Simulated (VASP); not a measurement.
AlAg: single point with LDA

Crystal: AlAg.

```
CELL_PARAMETERS angstrom
2.92639 0.00000 0.00000
-1.46319 2.53433 0.00000
0.00000 0.00000 4.42760
ATOMIC_POSITIONS crystal
Al 0.99960 0.96378 0.50879
Ag 0.66657 0.29262 0.00492
```

```json
{
  "Program": "VASP 6.6.1",
  "Task": "single point",
  "Functional": "LDA",
  "Potentials or basis": "VASP PAW LDA potentials, release 64 (Al, Ag)",
  "Cutoff": "520 eV",
  "k mesh": "7 × 7 × 4",
  "Occupations": "fermi-dirac, width 0.1 eV",
  "Spin": "no spin polarisation",
  "Dipole correction": "no",
  "Further INCAR settings": "ALGO = Normal; EDIFF = 1e-06; NBANDS = 14"
}
```

The pressure is -4.6 GPa, the largest force is 0.079 eV/Å and the band gap on the k mesh is zero (band 7 reaches 9.41 eV, above the bottom of band 8 at 8.22 eV).

Forces in eV/Å, atoms in the order of the input:
```
Al   0.009 -0.013 -0.078
Ag  -0.009  0.013  0.078
```

Stress tensor (GPa, compression positive):
```
-3.19  0.00 -0.01
 0.00 -3.19  0.01
-0.01  0.01 -7.40
```

Levels at points of the mesh, in eV from the Fermi level:
| k point | band 3 | band 4 | band 5 | band 6 | band 7 | band 8 | band 9 | band 10 | band 11 | band 12 |
| --- | --- | --- | --- | --- | --- | --- | --- | --- | --- | --- |
| (0.00, 0.00, 0.00) | -5.67 | -5.67 | -4.89 | -4.88 | -2.78 | 0.18 | 10.81 | 10.83 | 11.75 | 11.77 |
| (0.00, 0.00, 0.50) | -6.04 | -5.66 | -5.66 | -4.93 | -4.92 | 6.58 | 9.44 | 11.21 | 11.22 | 12.37 |

It took 47 s on 1 thread of Intel Xeon 8259CL (shared host), peak memory 0.17 GiB.
